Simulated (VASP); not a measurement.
Write the native input for VASP 6.6.1 that does the following.

```
Task                   : single point
Functional             : PBE
Potentials or basis    : VASP PAW PBE potentials, release 64 (Si, Pd, W_sv)
Cutoff                 : 520 eV
k mesh                 : 4 × 4 × 4
Occupations            : gaussian, width 0.1 eV
Spin                   : collinear spin
Starting moments       : [0.0, 0.0, 0.0, 0.0, 0.0, 1.0, 0.0] μB
Dipole correction      : no
Further INCAR settings : ALGO = Normal; EDIFF = 1e-06; NBANDS = 35
```

The structure of Si5PdW lies in POSCAR:

```
Si5PdW
1.0
    4.3221756914      0.0000000000      0.0000000000
    0.0000000000      4.3221756914      0.0000000000
    0.0000000000      0.0000000000      5.9189413029
Si Pd W
5 1 1
Direct
    0.0000000000      0.5000000000      0.7243859818
    0.5000000000      0.0000000000      0.7243859818
    0.0000000000      0.5000000000      0.2756140182
    0.5000000000      0.0000000000      0.2756140182
    0.5000000000      0.5000000000      0.0000000000
    0.0000000000      0.0000000000      0.0000000000
    0.0000000000      0.0000000000      0.5000000000
```

One way to write it, as run:

INCAR

```
  ALGO = Normal
  EDIFF = 1E-6
  ENCUT = 520
  GGA = PE
  ISIF = 2
  ISMEAR = 0
  ISPIN = 2
  LASPH = True
  LCHARG = True
  LELF = True
  LMAXMIX = 4
  LORBIT = 11
  LREAL = False
  LVHAR = True
  LWAVE = False
  MAGMOM = 0 0 0 0 0 1 0
  NBANDS = 35
  NELM = 150
  PREC = Accurate
  SIGMA = 0.1
```

KPOINTS

```
k-points
0
Gamma
  4 4 4
```

Potentials or basis: VASP PAW PBE potentials, release 64 (Si, Pd, W_sv).

Launch:

```sh
$ cat potpaw_PBE.64/Si/POTCAR potpaw_PBE.64/Pd/POTCAR potpaw_PBE.64/W_sv/POTCAR > POTCAR
$ mpirun -np 1 vasp_std > vasp.out
```

It gave:

```
Pressure                                              : 0.0 GPa
Largest force                                         : 0.045 eV/Å
Band gap on the k mesh                                : zero (filled and empty bands overlap)
Net moment                                            : 0.00 μB per cell
Valence electrons inside the program's atomic spheres : Si 1.55, 1.57 (each value once); Pd 9.55; W 12.30
```

Caveat: the k points lie up to 0.36 Å⁻¹ apart, too coarse for converged energies and pressures of a metal; spin-orbit coupling is left out, which moves the levels of the heavy elements.

It took 58 s on 1 thread of Intel(R) Xeon(R) 6975P-C (Granite Rapids), on a shared host, peak memory 0.31 GiB.
